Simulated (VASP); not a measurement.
Input of a VASP 6.6.1 run:

INCAR

```
PREC = Accurate ; ENCUT = 400
EDIFF = 1E-6 ; ISMEAR = 0
SIGMA = 0.04 ; LREAL = F
LASPH = T ; NELM = 120
ALGO = Normal ; ISIF = 2
LWAVE = F ; LCHARG = F
LDIPOL = T ; IDIPOL = 3
DIPOL = 0.5 0.5 0.634 ; GGA = PE
IVDW = 12 ; NBANDS = 19
GGA_COMPAT = F ; NELMDL = -8
```

The input KPOINTS:

```
Automatic mesh
0
Gamma
  12 12 1
```

File POSCAR:

```
ZrSe2
1.0
    3.7094705870      0.0000000000      0.0000000000
   -1.8547352935      3.2124957629      0.0000000000
    0.0000000000      0.0000000000     24.3200000000
Se Zr
2 1
Direct
    0.6666666667      0.3333333333      0.5676044716
    0.3333333333      0.6666666667      0.7001866721
    0.0000000000      0.0000000000      0.6337840995
```

Potentials or basis: VASP PAW PBE potentials, release 64 (Se, Zr_sv).

Launch:

```console
$ cat potpaw_PBE.64/Se/POTCAR potpaw_PBE.64/Zr_sv/POTCAR > POTCAR
$ mpirun -np 1 vasp_std > vasp.out
```

**Question.** Predict the largest force.

**Answer.** 0.057 eV/Å.

**Question.** What does it give for the dispersion energy per atom?

**Answer.** -0.279 eV.

Forces on the atoms (eV/Å):
```
Se   0.000  0.000 -0.057
Se   0.000  0.000  0.017
Zr   0.000  0.000  0.040
```

Run time: the PBE+D3(BJ) single point behind this (3 atoms in its input) took 85 s of wall time on one MPI rank of Intel Xeon 8481C. The host was shared with other jobs, which can slow a run.
